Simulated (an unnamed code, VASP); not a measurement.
# Two plane-wave programs on SnSe

```
Sn Se
1.0
    11.73926    0.00000    0.00000
     0.00000    4.12947    0.00000
     0.00000    0.00000    4.82873
Sn Se
4 4
Direct
  0.62135 0.75000 0.36876
  0.87865 0.25000 0.86876
  0.37865 0.25000 0.63124
  0.12135 0.75000 0.13124
  0.14899 0.25000 0.50713
  0.64899 0.25000 0.99287
  0.35101 0.75000 0.00713
  0.85101 0.75000 0.49287
```

Change from the starting cell: uniaxial_z strain +3.0%.

Alike in both runs: task single point; functional r2SCAN; k mesh 2 × 6 × 6; no spin polarisation.

|  | VASP | unnamed code |
| --- | --- | --- |
| version | VASP 6.6.1 | unnamed code |
| potentials or method | VASP PAW PBE potentials, release 64 (Sn_d, Se) | plane waves, PAW |
| plane-wave cutoff (eV) | 550 | 500 |
| occupations | gaussian, width 0.01 eV | fixed |
| valence electrons in the cell | 80 | 120 |

```csv
,VASP,unnamed code,unnamed code less VASP
gap on the k mesh at the Fermi level (eV),1.15,1.16,+0.004
pressure (GPa),-0.6,-0.6,-0.02
"traceless stress, the component that is largest in VASP (GPa)",0.26,0.25,-0.002
rms of the force components (eV/Å),0.013,0.003,-0.0098
```

VASP's potentials were made for PBE, not for r2SCAN. Atom by atom the forces differ by 0.011 eV/Å (rms over components). VASP's potentials hold 80 valence electrons a cell and the unnamed code's 120, so a difference there can come from the potentials and not from the codes.

Cost of the runs:

|  | VASP | unnamed code |
| --- | --- | --- |
| wall time | not given | 25 s |
| run on | 1 core | 2 threads |
| processor | virtual AMD Turin | AMD EPYC 7R13 (Zen 3) |
| launch command | `mpirun -np 1 vasp_std > vasp.out` | `dft run input.yaml --threads 2 --pin off --max-ram 20275MiB --backend cpu --events-out ev --progress --plain --runs-dir out` |

Each time is that of a single run on a host shared with other jobs, which can slow it. A time includes anything else that the run computed. The unnamed code was a development build.
